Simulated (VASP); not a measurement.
Here is a VASP 6.6.1 calculation.

INCAR

```
SYSTEM = Rh
ALGO     = Fast           ! electronic algorithm
EDIFF    = 1E-7           ! SCF threshold, eV
ENCUT    = 520            ! plane-wave cutoff, eV
GGA      = PS             ! functional
ISIF     = 2              ! what is computed and relaxed
ISMEAR   = 0              ! smearing method
LASPH    = .True.         ! aspherical terms in the spheres
LCHARG   = .True.         ! write CHGCAR
LELF     = .True.         ! ELF
LREAL    = .False.        ! projectors in reciprocal space
LVHAR    = .True.       
LWAVE    = .False.        ! write WAVECAR
NBANDS   = 38             ! bands
NELM     = 60             ! most SCF steps
PREC     = Accurate       ! precision mode
SIGMA    = 0.15           ! smearing width, eV
```

File KPOINTS:

```
k-points
0
Gamma
  18 18 6
  0 0 0
```

File POSCAR:

```
Rh
1.0
    2.7558000000      0.0000000000      0.0000000000
   -1.3779000000      2.3865928077      0.0000000000
    0.0000000000      0.0000000000      9.4257000000
Rh
4
Direct
    0.0000000000      0.0000000000      0.0000000000
    0.3333333333      0.6666666667      0.2500000000
    0.0000000000      0.0000000000      0.5000000000
    0.6666666667      0.3333333333      0.7500000000
```

Potentials or basis: VASP PAW PBE potentials, release 64 (Rh_pv).

Launch:

```sh
$ cat potpaw_PBE.64/Rh_pv/POTCAR > POTCAR
$ mpirun -np 1 vasp_std > vasp.out
```

**Question.** What does it give for the pressure?

**Answer.** -27.5 GPa.

**Question.** Estimate the band gap on the k mesh.

**Answer.** Zero (bands 30 and 31 overlap by 1.66 eV).

Stress tensor (GPa, compression positive):
```
-24.21   0.00   0.00
  0.00 -24.21   0.00
  0.00   0.00 -34.17
```

Caveat: the stress differs along the axes, from -34 to -24 GPa; the PAW data sets were made with another functional, which shifts forces and pressure a little.

Time and hardware: the PBEsol single point behind this (4 atoms in its input) took 2.8 min of wall time on one MPI rank of Intel Xeon 6975P-C (Granite Rapids). The host was shared with other jobs, which can slow a run.
